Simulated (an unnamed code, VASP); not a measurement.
**Mg4Cd: VASP beside the unnamed code**

```
Mg Cd
1.0
    -4.74660   -0.00088   -0.00022
     2.37659   -5.54121   -0.00320
    -0.00048   -0.00298    9.37534
Mg Cd
8 2
Direct
  0.65206 0.30438 0.00001
  0.65201 0.30404 0.50007
  0.84631 0.69255 0.25027
  0.84623 0.69254 0.74989
  0.34804 0.69602 0.99997
  0.34795 0.69567 0.49999
  0.15374 0.30740 0.24964
  0.15371 0.30748 0.75020
  0.50001 0.99992 0.24998
  0.49992 0.99999 0.74999
```

Change from the starting cell: cell x2, atoms moved at random (sigma 0.1 Å) and cell strained at random (1.5 %), then relaxed without symmetry.

Alike in both runs: functional PBE; k mesh 6 × 6 × 2; occupations gaussian, width 0.2 eV; no spin polarisation.

The unnamed code relaxed the structure, and its values are those at the end. VASP's run is a single point on that final structure, the one shown.

```csv
,VASP,unnamed code
version,VASP 6.6.1,unnamed code
potentials or method,"VASP PAW PBE potentials, release 64 (Mg, Cd)","scalar-relativistic, plane waves, PAW"
plane-wave cutoff (eV),520,420
valence electrons in the cell,40,120
```

VASP gave:

```
gap on the k mesh at the Fermi level (eV) : none
pressure (GPa)                            : -0.1
rms of the force components (eV/Å)        : 0.002
```

**Question.** Which values does the unnamed code return?

**Answer.** gap on the k mesh at the Fermi level (eV): none; pressure (GPa): 0.0; rms of the force components (eV/Å): 0.003.

A gap of «none» marks a metal or a gap that the smearing closes. VASP's potentials hold 40 valence electrons a cell and the unnamed code's 120, so a difference there can come from the potentials and not from the codes.

Cost of the runs:

|  | VASP | unnamed code |
| --- | --- | --- |
| wall time | not given | 112 s |
| run on | 1 core | 1 thread |
| processor | virtual AMD Turin | AMD EPYC 9R45 (Zen 5) |
| launch command | `mpirun -np 1 vasp_std > vasp.out` | `dft run input.yaml --threads 1 --pin off --max-ram 3072MiB --backend cpu --events-out ev --progress --plain --runs-dir out` |

Each run was timed once on a host shared with other jobs, which can slow it. The unnamed code's time covers its whole relaxation, of 5 steps. The unnamed code was a development build. These times show the scale of the cost.
